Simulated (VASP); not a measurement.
# MoS2 (v_r1.pb) in VASP: single point with PBEsol+D3(BJ)

Aim: the single point of MoS2 (v_r1.pb) with PBEsol+D3(BJ).

Everything below comes from runs of VASP 6.6.1. Logs are shortened: lines on timing, memory, paths and dates and some standing lists are left out, and cuts for length are marked.

## (1) The cell of the first run

The cell holds a slab with vacuum, 3 atoms: a = 3.117 Å, b = 3.117 Å, c = 25.028 Å, α = 90.00°, β = 90.00°, γ = 120.00°.

## (2) Single point, PBEsol+D3(BJ)

Input file INCAR:

```
SYSTEM = MoS2
PREC     = Accurate       ! precision mode
ENCUT    = 400            ! plane-wave cutoff, eV
EDIFF    = 1E-6           ! SCF threshold, eV
ISMEAR   = 0              ! smearing method
SIGMA    = 0.04           ! smearing width, eV
LREAL    = .False.        ! projectors in reciprocal space
LASPH    = .True.         ! aspherical terms in the spheres
NELM     = 120            ! most SCF steps
ALGO     = Normal         ! electronic algorithm
ISIF     = 2              ! what is computed and relaxed
LWAVE    = .False.        ! write WAVECAR
LCHARG   = .False.        ! write CHGCAR
LDIPOL   = .True.       
IDIPOL   = 3            
DIPOL    = 0.5 0.5 0.648
GGA      = PS             ! functional
IVDW     = 12             ! dispersion correction
NBANDS   = 20             ! bands
GGA_COMPAT= .False.      
NELMDL   = -8
```

Input file KPOINTS:

```
regular mesh
0
Gamma
  12 12 1
  0 0 0
```

Input file POSCAR:

```
MoS2
1.0
    3.1168845887      0.0000000000      0.0000000000
   -1.5584422944      2.6993012344      0.0000000000
    0.0000000000      0.0000000000     25.0276862198
S Mo
2 1
Direct
    0.3333333333      0.6666666667      0.5849096339
    0.3333333333      0.6666666667      0.7112080096
    0.6666666667      0.3333333333      0.6488503331
```

Potentials or basis: VASP PAW PBE potentials, release 64 (S, Mo_sv).

On the command line:

```sh
cat potpaw_PBE.64/S/POTCAR potpaw_PBE.64/Mo_sv/POTCAR > POTCAR
mpirun -np 1 vasp_std > vasp.out
```

OUTCAR:

```text
SYSTEM = MoS2
   PREC = Accurate
   ENCUT = 400
   EDIFF = 1E-6
   ISMEAR = 0
   LREAL = .False.
   LASPH = .True.
   NELM = 120
   ISIF = 2
   GGA = PS
   IVDW = 12
   NELMDL = -8
 IVDW          = 12

 ion  position               nearest neighbor table
   1  0.333  0.667  0.585-   3 2.41   3 2.41   3 2.41
   2  0.333  0.667  0.711-   3 2.38   3 2.38   3 2.38
   3  0.667  0.333  0.649-   2 2.38   2 2.38   2 2.38   1 2.41   1 2.41   1 2.41

  LATTYP: Found a hexagonal cell.
 ALAT       =     3.1168845887
 C/A-ratio  =     8.0297122038

  Lattice vectors:

 A1 = (   3.1168845887,   0.0000000000,   0.0000000000)
 A2 = (  -1.5584422944,   2.6993012344,   0.0000000000)
 A3 = (   0.0000000000,   0.0000000000,  25.0276862198)

Analysis of symmetry for initial positions (statically):
=====================================================================
 Subroutine PRICEL returns:
 Original cell was already a primitive cell.

 Routine SETGRP: Setting up the symmetry group for a
 hexagonal supercell.

 Subroutine GETGRP returns: Found  6 space group operations
 (whereof  6 operations were pure point group operations)
 out of a pool of 24 trial point group operations.

The static configuration has the point symmetry C_3v.

Analysis of symmetry for dynamics (positions and initial velocities):
=====================================================================
 Subroutine PRICEL returns:
 Original cell was already a primitive cell.

 Routine SETGRP: Setting up the symmetry group for a
 hexagonal supercell.

 Subroutine GETGRP returns: Found  6 space group operations
 (whereof  6 operations were pure point group operations)
 out of a pool of 24 trial point group operations.

The dynamic configuration has the point symmetry C_3v.

 Subroutine INISYM returns: Found  6 space group operations
 (whereof  6 operations are pure point group operations),
 and found     1 'primitive' translations

----------------------------------------------------------------------------------------

                                     Primitive cell

  volume of cell :     210.5682

  direct lattice vectors                    reciprocal lattice vectors
     3.116884589  0.000000000  0.000000000     0.320833182  0.185233124  0.000000000
    -1.558442294  2.699301234  0.000000000     0.000000000  0.370466248  0.000000000
     0.000000000  0.000000000 25.027686220     0.000000000  0.000000000  0.039955751

  length of vectors
     3.116884589  3.116884589 25.027686220     0.370466248  0.370466248  0.039955751

  position of ions in fractional coordinates (direct lattice)
     0.333333333  0.666666667  0.584909634
     0.333333333  0.666666667  0.711208010
     0.666666667  0.333333333  0.648850333

  ion indices of the primitive-cell ions
   primitive index   ion index
                 1           1
                 2           2
                 3           3

----------------------------------------------------------------------------------------

 KPOINTS: regular mesh

Automatic generation of k-mesh.
 Grid dimensions read from file:
 generate k-points for:   12   12    1

 Generating k-lattice:

  Cartesian coordinates                     Fractional coordinates (reciprocal lattice)
     0.026736098  0.015436094  0.000000000     0.083333333  0.000000000  0.000000000
     0.000000000  0.030872187  0.000000000     0.000000000  0.083333333  0.000000000
     0.000000000  0.000000000  0.039955751     0.000000000  0.000000000  1.000000000

  Length of vectors
     0.030872187  0.030872187  0.039955751

  Shift w.r.t. Gamma in fractional coordinates (k-lattice)
     0.000000000  0.000000000  0.000000000

 Subroutine IBZKPT returns following result:
 ===========================================

 Found     19 irreducible k-points:

 Following reciprocal coordinates:
            Coordinates               Weight
  0.000000  0.000000  0.000000      1.000000
  0.083333 -0.000000  0.000000      6.000000
  0.166667 -0.000000  0.000000      6.000000
  0.250000 -0.000000  0.000000      6.000000
  0.333333 -0.000000  0.000000      6.000000
  0.416667 -0.000000  0.000000      6.000000
[... 11 lines left out ...]
  0.333333  0.250000  0.000000     12.000000
  0.333333  0.333333  0.000000      2.000000
   k-points           NKPTS =     19   k-points in BZ     NKDIM =     19   number of bands    NBANDS=     20
   number of dos      NEDOS =    301   number of ions     NIONS =      3
   total plane-waves  NPLWV =  67200
   dimension x,y,z NGX =    20 NGY =   20 NGZ =  168
   dimension x,y,z NGXF=    40 NGYF=   40 NGZF=  336
   ions per type =               2   1
   NGX,Y,Z   is equivalent  to a cutoff of  10.67, 10.67, 11.16 a.u.
   NGXF,Y,Z  is equivalent  to a cutoff of  21.33, 21.33, 22.32 a.u.
 SYSTEM =  MoS2
   PREC   = accura    normal or accurate (medium, high low for compatibility)
   ISTART =      0    job   : 0-new  1-cont  2-samecut
   ICHARG =      2    charge: 1-file 2-atom 10-const
   ISPIN  =      1    spin polarized calculation?
   LNONCOLLINEAR =      F non collinear calculations
   LSORBIT =      F    spin-orbit coupling
   LASPH  =      T    aspherical Exc in radial PAW
   ENCUT  =  400.0 eV  29.40 Ry    5.42 a.u.   5.08  5.08 40.81*2*pi/ulx,y,z
   NELM   =    120;   NELMIN=  2; NELMDL= -8     # of ELM steps
   EDIFF  = 0.1E-05   stopping-criterion for ELM
   LREAL  =      F    real-space projection
   EDIFFG = 0.1E-04   stopping-criterion for IOM
   NSW    =      0    number of steps for IOM
   IBRION =     -1    ionic relax: 0-MD 1-quasi-New 2-CG
   NFREE  =      0    steps in history (QN), initial steepest desc. (CG)
   ISIF   =      2    stress and relaxation
   ISYM   =      2    0-nonsym 1-usesym 2-fastsym
   POTIM  = 0.5000    time-step for ionic-motion
   TEBEG  =    0.0;   TEEND  =   0.0 temperature during run
   PSTRESS=    0.0 pullay stress
   NELECT =      26.0000    total number of electrons
   NUPDOWN=      -1.0000    fix difference up-down
   EMIN   =  10.00;   EMAX   =-10.00  energy-range for DOS
   EFERMI =   0.00;   METHOD = LEGACY
   ISMEAR =     0;   SIGMA  =   0.04  broadening in eV -4-tet -1-fermi 0-gaus
   EFERMI_NEDOS =   21; number of points for ismear=-14 and -15
   IALGO  =     38    algorithm
   IMIX   =      4    mixing-type and parameters
     AMIX     =   0.40;   BMIX     =  1.00
     AMIX_MAG =   1.60;   BMIX_MAG =  1.00
  volume/ion in A,a.u.               =      70.19       473.66
  Fermi-wavevector in a.u.,A,eV,Ry     =   0.815208  1.540519  9.041940  0.664564
  Thomas-Fermi vector in A             =   1.925254
   LORBIT       =      0    0 simple, 1 ext, 2 COOP (PROOUT), +10 PAW based schemes
   GGA     = PS    functional components
   LHFCALC =     F    Hartree Fock is set to
   AEXX    =    0.0000 exact exchange contribution
   IVDW    =    12    specifies the selected vdW correction
   LEPSILON=     F    determine dielectric tensor
   LRPA    =     F    only Hartree local field effects (RPA)
 non-spin polarized calculation
 Gauss-broadening in eV      SIGMA  =   0.04
  energy-cutoff  :      400.00
  volume of cell :      210.57
 maximum number of plane-waves:      3863
   NGX = 11   NGY = 11   NGZ = 81

 dipolmoment           0.000000      0.000000     -0.000933 electrons x Angstroem

 number of electron      26.0000002 magnetization

 dipolmoment           0.000000      0.000000      0.001363 electrons x Angstroem

 Free energy of the ion-electron system (eV)
  ---------------------------------------------------
  ext. energy  EPLUGINS =         0.00000000
  ---------------------------------------------------
  free energy    TOTEN  =       -23.40770382 eV

  energy without entropy =      -23.40770382  energy(sigma->0) =      -23.40770382

 E-fermi :  -2.3597     XC(G=0):  -3.1482

 val. band max:       -2.6656056175   @ k =   0.3333   0.3333   0.0000
 cond. band min:      -0.8110974785   @ k =   0.1667   0.1667   0.0000
 fundamental gap:      1.8545081389
 Fermi energy:        -2.3596982059

 k-point     1 :       0.0000    0.0000    0.0000
  band No.  band energies     occupation
      1     -63.3661      2.00000
      2     -37.5934      2.00000
      3     -37.2947      2.00000
      4     -37.2947      2.00000
      5     -16.9348      2.00000
      6     -15.6328      2.00000
[... 12 lines left out ...]
     19       2.9284      0.00000
     20       3.3670      0.00000

 k-point     2 :       0.0833   -0.0000    0.0000
  band No.  band energies     occupation
      1     -63.3628      2.00000
      2     -37.5872      2.00000
      3     -37.3266      2.00000
      4     -37.3019      2.00000
      5     -16.8222      2.00000
      6     -15.5838      2.00000
[... 12 lines left out ...]
     19       3.0716      0.00000
     20       3.5277      0.00000

 k-point     3 :       0.1667   -0.0000    0.0000
  band No.  band energies     occupation
      1     -63.3537      2.00000
      2     -37.5699      2.00000
      3     -37.4130      2.00000
      4     -37.3215      2.00000
      5     -16.5010      2.00000
      6     -15.4444      2.00000
[... 12 lines left out ...]
     19       3.4880      0.00000
     20       3.9579      0.00000

 k-point     4 :       0.2500   -0.0000    0.0000
  band No.  band energies     occupation
      1     -63.3413      2.00000
      2     -37.5465      2.00000
      3     -37.5293      2.00000
      4     -37.3482      2.00000
      5     -16.0220      2.00000
      6     -15.2378      2.00000
[... 314 lines left out ...]
 k-point    18 :       0.3333    0.2500    0.0000
  band No.  band energies     occupation
      1     -63.3117      2.00000
      2     -37.6768      2.00000
      3     -37.5363      2.00000
      4     -37.4903      2.00000
      5     -14.6459      2.00000
      6     -14.5631      2.00000
[... 12 lines left out ...]
     19       5.6159      0.00000
     20       6.6965      0.00000

 k-point    19 :       0.3333    0.3333    0.0000
  band No.  band energies     occupation
      1     -63.3100      2.00000
      2     -37.6411      2.00000
      3     -37.5914      2.00000
      4     -37.4871      2.00000
      5     -14.5816      2.00000
      6     -14.4852      2.00000
[... 12 lines left out ...]
     19       4.8825      0.00000
     20       6.9887      0.00000

------------------------ aborting loop because EDIFF is reached ----------------------------------------

 vacuum level on the upper side and lower side of the slab       (xc-potential included)         0.006        -0.023

 Edisp (eV)   -0.74819

 E8    (eV) :    -0.4906

  FORCE on cell =-STRESS in cart. coord.  units (eV):
  Direction    XX          YY          ZZ          XY          YZ          ZX
  --------------------------------------------------------------------------------------
  -------------------------------------------------------------------------------------
  Total      -0.42472    -0.42472    -1.09756     0.00000    -0.00000    -0.00000
  in kB      -3.23165    -3.23165    -8.35114     0.00000    -0.00000    -0.00000
  external pressure =       -4.94 kB  Pullay stress =        0.00 kB

 VOLUME and BASIS-vectors are now :
 -----------------------------------------------------------------------------
  energy-cutoff  :      400.00
  volume of cell :      210.57
      direct lattice vectors                 reciprocal lattice vectors
     3.116884589  0.000000000  0.000000000     0.320833182  0.185233124  0.000000000
    -1.558442294  2.699301234  0.000000000     0.000000000  0.370466248  0.000000000
     0.000000000  0.000000000 25.027686220     0.000000000  0.000000000  0.039955751

 POSITION                                       TOTAL-FORCE (eV/Angst)
 -----------------------------------------------------------------------------------
     -0.00000      1.79953     14.63893        -0.000000     -0.000000      0.612943
     -0.00000      1.79953     17.79989        -0.000000      0.000000     -0.001141
      1.55844      0.89977     16.23922         0.000000      0.000000     -0.611802
 -----------------------------------------------------------------------------------
    total drift:                               -0.000001      0.000000     -0.000078

  FREE ENERGIE OF THE ION-ELECTRON SYSTEM (eV)
  ---------------------------------------------------
  free  energy   TOTEN  =       -24.1558969807 eV

  energy  without entropy=      -24.1558969807  energy(sigma->0) =      -24.15589698

 vacuum level on the upper side and lower side of the slab         3.220         3.190
```

Run time: 75 s. Hardware: 1 thread of Intel Xeon Platinum 8259CL at 2.50GHz (Skylake/Cascade Lake), shared host; peak memory 0.27 GiB.

Results:

| Property | Result |
| --- | --- |
| Free energy | -24.1559 eV |
| Largest force | 0.613 eV/Å |
| Band gap on the k mesh | 1.85 eV, indirect (least direct gap 1.93 eV) |
| Dispersion energy per atom | -0.249 eV |

Forces on the atoms (eV/Å):
```
S    0.000  0.000  0.613
S    0.000  0.000 -0.001
Mo   0.000  0.000 -0.612
```

Caveat: the PAW data sets were made with another functional, which shifts forces and pressure a little.
